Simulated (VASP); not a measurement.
# ZrSn3O8: single point with PBE

ZrSn3O8:

```
Sn Zr O
1.0
     3.51609    0.00000    0.00000
     0.00000    7.23593    0.00000
     0.00000    0.00000    5.39494
Sn Zr O
3 1 8
Direct
  0.50000 0.24882 0.49402
  0.50000 0.75118 0.49402
  0.00000 0.50000 0.01094
  0.00000 0.00000 0.99675
  0.50000 0.00000 0.31443
  0.00000 0.25250 0.18062
  0.00000 0.24292 0.67939
  0.50000 0.00000 0.81669
  0.50000 0.50000 0.32702
  0.00000 0.74750 0.18062
  0.00000 0.75708 0.67939
  0.50000 0.50000 0.82611
```

| Quantity | Value |
| --- | --- |
| Program | VASP 6.6.1 |
| Task | single point |
| Functional | PBE |
| Potentials or basis | VASP PAW PBE potentials, release 64 (Sn_d, Zr_sv, O) |
| Cutoff | 520 eV |
| k mesh | 8 × 4 × 6 |
| Occupations | fermi-dirac, width 0.02 eV |
| Spin | no spin polarisation |

```yaml
Pressure: 7.6 GPa
Largest_force: 0.356 eV/Å
Band_gap_on_the_k_mesh: 1.81 eV (least direct gap 1.87 eV)
```

Forces in eV/Å, atoms in the order of the input:
```
Sn   0.000  0.020 -0.005
Sn   0.000 -0.020 -0.005
Sn   0.000  0.000 -0.018
Zr   0.000  0.000  0.030
O    0.000  0.000 -0.317
O    0.000 -0.270  0.088
O    0.000 -0.040  0.354
O    0.000  0.000 -0.016
O    0.000  0.000 -0.234
O    0.000  0.270  0.088
O    0.000  0.040  0.354
O    0.000  0.000 -0.319
```

Stress tensor (GPa, compression positive):
```
8.04 0.00 0.00
0.00 7.82 0.00
0.00 0.00 7.05
```

Levels at points of the mesh, in eV from the valence-band top:
| k point | band 48 | band 49 | band 50 | band 51 | band 52 | band 53 | band 54 | band 55 |
| --- | --- | --- | --- | --- | --- | --- | --- | --- |
| (0.00, 0.00, 0.00) | -0.50 | -0.30 | -0.21 | -0.05 | 1.81 | 3.71 | 4.54 | 5.04 |
| (0.50, 0.00, 0.00) | -0.40 | -0.32 | -0.31 | -0.03 | 4.54 | 4.73 | 5.01 | 5.71 |
| (0.00, 0.50, 0.00) | -0.58 | -0.53 | -0.34 | -0.34 | 3.17 | 3.50 | 4.61 | 5.10 |
| (0.50, 0.50, 0.00) | -0.36 | -0.36 | -0.31 | -0.30 | 4.22 | 4.89 | 5.00 | 5.25 |
| (0.00, 0.00, 0.50) | -1.06 | -1.01 | -0.17 | 0.00 | 3.54 | 3.99 | 4.84 | 5.03 |
| (0.50, 0.00, 0.50) | -0.68 | -0.61 | -0.41 | -0.35 | 4.85 | 4.88 | 5.71 | 6.03 |
| (0.00, 0.50, 0.50) | -0.70 | -0.51 | -0.43 | -0.28 | 4.01 | 4.22 | 4.41 | 5.17 |
| (0.50, 0.50, 0.50) | -0.66 | -0.57 | -0.57 | -0.53 | 5.00 | 5.13 | 5.23 | 5.47 |

Wall time 13 min on 1 thread of Intel(R) Xeon(R) Processor (Emerald Rapids) (shared host), peak memory 0.51 GiB.

Caveat: the cell stands under pressure; spin-orbit coupling is left out, which moves the levels of the heavy elements. A k mesh can miss the band edges.
